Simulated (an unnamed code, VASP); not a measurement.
## Two plane-wave programs on Si2B

```
Si B
1.0
     3.18933    0.00000    0.00000
    -1.59466    2.76204    0.00000
     0.00000    0.00000    4.07949
Si B
2 1
Direct
  0.33333 0.66667 0.25828
  0.66667 0.33333 0.74172
  0.00000 0.00000 0.00000
```

Alike in both runs: task relaxation of cell and atoms; functional PBE; k mesh 18 × 18 × 12; occupations gaussian, width 0.1 eV; no spin polarisation.

|  | VASP | unnamed code |
| --- | --- | --- |
| version | VASP 6.6.1 | unnamed code |
| potentials or method | VASP PAW PBE potentials, release 64 (Si, B) | scalar-relativistic, plane waves, PAW |
| plane-wave cutoff (eV) | 600 | 420 |
| valence electrons in the cell | 11 | 11 |

VASP gave:

| Property | Result |
| --- | --- |
| gap on the k mesh at the Fermi level, each at its own relaxed structure (eV) | none |
| relaxed volume (Å³/atom) | 11.93 |
| relaxed length of the cell vector where the two differ most in proportion (Å) | 4.088 |

Question: Estimate the unnamed code's values.

Answer: gap on the k mesh at the Fermi level, each at its own relaxed structure (eV): none; relaxed volume (Å³/atom): 11.93; relaxed length of the cell vector where the two differ most in proportion (Å): 4.087.

A gap of «none» marks a metal or a gap that the smearing closes.

How long it took:

|  | VASP | unnamed code |
| --- | --- | --- |
| wall time | not given | 36 s |
| run on | 1 core | 1 thread |
| processor | Intel Xeon 8259CL | Arm Neoverse V2 |
| launch command | `mpirun -np 1 vasp_std > vasp.out` | `dft run input.yaml --threads 1 --pin off --max-ram 2048MiB --backend cpu --events-out ev --progress --plain --runs-dir out` |

Each time is that of a single run on a shared host, so it is rough. The unnamed code's time covers its whole relaxation, of 5 steps. The unnamed code was a development build.
